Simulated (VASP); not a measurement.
Ta3H:

```
CELL_PARAMETERS angstrom
4.19075 0.00000 0.00000
0.00000 4.19075 0.00000
0.00000 0.00000 4.19075
ATOMIC_POSITIONS crystal
Ta 0.00000 0.50000 0.50000
Ta 0.50000 0.00000 0.50000
Ta 0.50000 0.50000 0.00000
H 0.00000 0.00000 0.00000
```

The cell was generated, and may not be a known phase.

| Property | Result |
| --- | --- |
| Program | VASP 6.6.1 |
| Task | relaxation of cell and atoms |
| Functional | PBE |
| Potentials or basis | VASP PAW PBE potentials, release 64 (Ta_pv, H) |
| Cutoff | 500 eV |
| k mesh | 4 × 4 × 4 |
| Occupations | gaussian, width 0.1 eV |
| Spin | no spin polarisation |

At the start: pressure -16.4 GPa; volume 18.40 Å³/atom.

Task: Where does the relaxation end?

Result: Over 4 steps the energy falls by 137.7 meV/atom and the volume is 16.00 Å³/atom (-13.1 %); space group Pm-3m (No. 221, to 0.1 Å) before and after.

Step by step:
| step | energy change (eV) | largest force (eV/Å) | pressure (GPa) | volume (Å³) |
| --- | --- | --- | --- | --- |
| 1 | 0.0000 | 0.0000 | -16.36 | 73.60 |
| 2 | 0.1236 | 0.0000 | 27.77 | 55.34 |
| 3 | -0.5502 | 0.0000 | -0.59 | 64.21 |
| 4 | -0.5507 | 0.0000 | -0.06 | 63.99 |

Final structure:
```yaml
crystal:
  lattice:
    - [3.99972, 0.00000, 0.00000]
    - [0.00000, 3.99972, 0.00000]
    - [0.00000, 0.00000, 3.99972]
  atoms:
    - { symbol: Ta, position: [0.00000, 0.50000, 0.50000] }
    - { symbol: Ta, position: [0.50000, 0.00000, 0.50000] }
    - { symbol: Ta, position: [0.50000, 0.50000, 0.00000] }
    - { symbol: H, position: [0.00000, 0.00000, 0.00000] }
```

Caveat: the k points lie up to 0.39 Å⁻¹ apart in the final cell, too coarse for converged energies and pressures of a metal.

Time and hardware: the PBE cell relaxation behind this (4 atoms in its input) took 68 s of wall time on one MPI rank of Intel Xeon (Emerald Rapids). Command: `mpirun -np 1 vasp_std > vasp.out`. The host was shared with other jobs.
